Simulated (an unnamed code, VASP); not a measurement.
## CuGe2: VASP beside the unnamed code

INCAR

```
PREC     = Accurate       # precision mode
ENCUT    = 600            # plane-wave cutoff, eV
EDIFF    = 1E-6           # SCF threshold, eV
ISMEAR   = 0              # smearing method
SIGMA    = 0.1            # smearing width, eV
LREAL    = False          # projectors in reciprocal space
LASPH    = True           # aspherical terms in the spheres
NELM     = 100            # most SCF steps
ALGO     = Normal         # electronic algorithm
ISIF     = 3              # what is computed and relaxed
LWAVE    = False          # write WAVECAR
LCHARG   = False          # write CHGCAR
GGA      = PE             # functional
IBRION   = 2              # ionic algorithm
NSW      = 100            # ionic steps
EDIFFG   = -0.05          # ionic threshold
```

Contents of KPOINTS:

```
regular mesh
0
Gamma
  10 10 10
```

Contents of POSCAR:

```
CuGe2
1.0
   -1.3162215768      1.3162215768      4.5707269710
    1.3162215768     -1.3162215768      4.5707269710
    1.3162215768      1.3162215768     -4.5707269710
Cu Ge
1 2
Direct
    0.0000000000      0.0000000000      0.0000000000
    0.3400000000      0.3400000000      0.0000000000
    0.6600000000      0.6600000000      0.0000000000
```

Input for the unnamed code:

```yaml
crystal:
  lattice:
    - [-1.3162215768, 1.3162215768, 4.570726971]
    - [1.3162215768, -1.3162215768, 4.570726971]
    - [1.3162215768, 1.3162215768, -4.570726971]
  atoms:
    - { symbol: Cu, position: [0.0, 0.0, 0.0] }
    - { symbol: Ge, position: [0.34, 0.34, 0.0] }
    - { symbol: Ge, position: [0.66, 0.66, 0.0] }
basis:
  ecutwfc: 420
kpoints:
  mp_grid: { grid: [10, 10, 10] }
hamiltonian:
  xc: pbe
scf:
  occupations: { method: gaussian, width: 0.1 }
output:
  forces: true
  stress: true
  eigenvalues: true
relax:
  adjacent_minimum: "off"
  f_tol: 0.05
  max_steps: 80
  cell: { stress_tol: 0.5 }
```

Alike in both runs: task relaxation of cell and atoms; functional PBE; k mesh 10 × 10 × 10; occupations gaussian, width 0.1 eV; no spin polarisation.

|  | VASP | unnamed code |
| --- | --- | --- |
| version | VASP 6.6.1 | unnamed code |
| potentials or method | VASP PAW PBE potentials, release 64 (Cu, Ge_d) | scalar-relativistic, plane waves, PAW |
| plane-wave cutoff (eV) | 600 | 420 |
| valence electrons in the cell | 39 | 47 |

The unnamed code gave:

* gap on the k mesh at the Fermi level, each at its own relaxed structure (eV): none
* relaxed volume (Å³/atom): 16.87
* relaxed length of the cell vector where the two differ most in proportion (Å): 6.475

What did VASP give for the same quantities?

gap on the k mesh at the Fermi level, each at its own relaxed structure (eV): none; relaxed volume (Å³/atom): 16.98; relaxed length of the cell vector where the two differ most in proportion (Å): 6.566.

A gap of «none» marks a metal or a gap that the smearing closes. VASP's potentials hold 39 valence electrons a cell and the unnamed code's 47, so a difference there can come from the potentials and not from the codes.

Noted on VASP's run: the volume moved by over 15 %.
